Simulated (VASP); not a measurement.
Write the native input for VASP 6.6.1 that does the following.

| Property | Result |
| --- | --- |
| Task | single point |
| Functional | PBEsol |
| Potentials or basis | VASP PAW PBE potentials, release 64 (Ta_pv, N) |
| Cutoff | 520 eV |
| k mesh | 18 × 18 × 10 |
| Occupations | gaussian, width 0.15 eV |
| Spin | no spin polarisation |
| Dipole correction | no |
| Further INCAR settings | ALGO = Normal; EDIFF = 1e-07; NBANDS = 20 |

The structure of Ta2N lies in POSCAR:

```
Ta2N
1.0
    3.1072194512      0.0000000000      0.0000000000
   -1.5536097256      2.6909309799      0.0000000000
    0.0000000000      0.0000000000      5.0184701357
Ta N
2 1
Direct
    0.6666666667      0.3333333333      0.7463700642
    0.3333333333      0.6666666667      0.2536299358
    0.0000000000      0.0000000000      0.0000000000
```

One way to write it, as run:

INCAR

```
SYSTEM = Ta2N
ALGO = Normal ; EDIFF = 1E-7
ENCUT = 520 ; GGA = PS
ISIF = 2 ; ISMEAR = 0
LASPH = .TRUE. ; LCHARG = .FALSE.
LREAL = .FALSE. ; LWAVE = .FALSE.
NBANDS = 20 ; NELM = 80
PREC = Accurate ; SIGMA = 0.15
```

KPOINTS

```
k-points
0
G
  18 18 10
  0 0 0
```

Potentials or basis: VASP PAW PBE potentials, release 64 (Ta_pv, N).

Run with:

```console
$ cat potpaw_PBE.64/Ta_pv/POTCAR potpaw_PBE.64/N/POTCAR > POTCAR
$ mpirun -np 1 vasp_std > vasp.out
```

It gave:

- Pressure: -15.1 GPa
- Largest force: 0.096 eV/Å
- Band gap on the k mesh: zero (an odd number of electrons rules out a gap without spin polarisation)

Caveat: the stress differs along the axes, from -19 to -13 GPa; the PAW data sets were made with another functional, which shifts forces and pressure a little; spin-orbit coupling is left out, which moves the levels of the heavy elements.

Wall time 77 s on 1 thread of Intel(R) Xeon(R) 6975P-C (Granite Rapids), on a shared host, peak memory 0.35 GiB.
